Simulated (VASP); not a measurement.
## Ga4As3N: single point with PBE

Crystal: Ga4As3N.

```
Ga As N
1.0
     3.80726   -5.38428    0.00000
     3.80726    5.38428    0.00000
     0.00000    0.00000    3.80726
Ga As N
4 3 1
Cartesian
  5.7109 0.0000 0.0000
  3.8073 -2.6921 1.9036
  3.8073 2.6921 1.9036
  1.9036 0.0000 0.0000
  1.9036 2.6921 0.0000
  3.8073 0.0000 1.9036
  1.9036 -2.6921 0.0000
  0.0000 0.0000 1.9036
```

```
Program             : VASP 6.6.1
Task                : single point
Functional          : PBE
Potentials or basis : VASP PAW PBE potentials, release 64 (Ga_d, As, N)
Cutoff              : 520 eV
k mesh              : 4 × 4 × 4
Occupations         : gaussian, width 0.1 eV
Spin                : no spin polarisation
```

The pressure is -6.1 GPa. The largest force is 1.434 eV/Å and the band gap on the k mesh is zero (bands 36 and 37 overlap by 0.62 eV).

Forces in eV/Å, atoms in the order of the input:
```
Ga   1.434  0.000  0.000
Ga   0.000 -0.955  0.000
Ga   0.000  0.955  0.000
Ga  -1.434  0.000  0.000
As   0.000  0.000  0.000
As   0.000  0.000  0.000
As   0.000  0.000  0.000
N    0.000  0.000  0.000
```

Stress tensor (GPa, compression positive):
```
-5.88  0.00  0.00
 0.00 -6.75  0.00
 0.00  0.00 -5.59
```

Levels at points of the mesh, in eV from the Fermi level:
```csv
k point,band 32,band 33,band 34,band 35,band 36,band 37,band 38,band 39,band 40,band 41
"(0.00, 0.00, 0.00)",-0.15,-0.10,-0.06,0.18,0.22,0.29,0.31,2.24,3.03,3.29
"(0.50, 0.00, 0.00)",-1.15,-0.16,-0.12,0.07,0.09,0.15,0.43,2.12,2.17,4.17
"(0.50, 0.50, 0.00)",-1.32,-1.10,-1.00,-0.20,0.06,0.38,0.83,1.75,2.23,3.90
"(0.00, 0.00, 0.50)",-3.03,-2.95,-2.33,-0.19,0.09,1.36,1.59,2.05,2.60,3.82
"(0.50, 0.00, 0.50)",-2.06,-1.46,-1.38,-1.16,-0.99,-0.06,0.02,0.02,0.82,4.21
"(0.50, 0.50, 0.50)",-2.07,-2.01,-1.85,-0.02,0.04,0.16,0.34,2.11,2.95,3.19
```

It took 5.7 min on 1 thread of Intel Xeon 8259CL (shared host), peak memory 0.32 GiB.

Caveat: the k points lie up to 0.41 Å⁻¹ apart, too coarse for converged energies and pressures of a metal; semilocal functionals underestimate gaps, and a narrow one can read as zero; forces of over 1 eV/Å act on the atoms, so gaps and moduli don't describe the material at rest.
